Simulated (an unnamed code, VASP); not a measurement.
InSe: VASP beside the unnamed code

```
CELL_PARAMETERS angstrom
0.00000 2.87537 2.87537
2.87537 0.00000 2.87537
2.87537 2.87537 0.00000
ATOMIC_POSITIONS crystal
In 0.00000 0.00000 0.00000
Se 0.50000 0.50000 0.50000
```

Alike in both runs: task single point; functional r2SCAN; dispersion D3(BJ); k mesh 14 × 14 × 14; occupations gaussian, width 0.05 eV; no spin polarisation.

```csv
,VASP,unnamed code
version,VASP 6.6.1,unnamed code
potentials or method,"VASP PAW PBE potentials, release 64 (In_d, Se)","scalar-relativistic, plane waves, PAW"
plane-wave cutoff (eV),520,500
valence electrons in the cell,19,29
```

VASP gave:

| Item | Value |
| --- | --- |
| gap on the k mesh at the Fermi level (eV) | none |
| pressure (GPa) | 2.8 |

**Question.** Which values does the unnamed code return?

**Answer.** gap on the k mesh at the Fermi level (eV): none; pressure (GPa): 2.7.

VASP's potentials were made for PBE, not for r2SCAN. A gap of «none» marks a metal or a gap that the smearing closes. VASP's potentials hold 19 valence electrons a cell and the unnamed code's 29, so a difference there can come from the potentials and not from the codes. The unnamed code's warnings: dispersion damping borrowed.

Cost of the runs:

- unnamed code: 16 s of wall time on 1 thread of an Intel Xeon Platinum 8175M (Skylake/Cascade Lake), started by `dft run input.yaml --threads 1 --pin off --max-ram 2560MiB --backend cpu --events-out ev --progress --plain --runs-dir out`.

Each time is that of a single run on a shared host, so it is rough. A run may also have computed things that aren't shown. The unnamed code was a development build. These times show the scale of the cost.
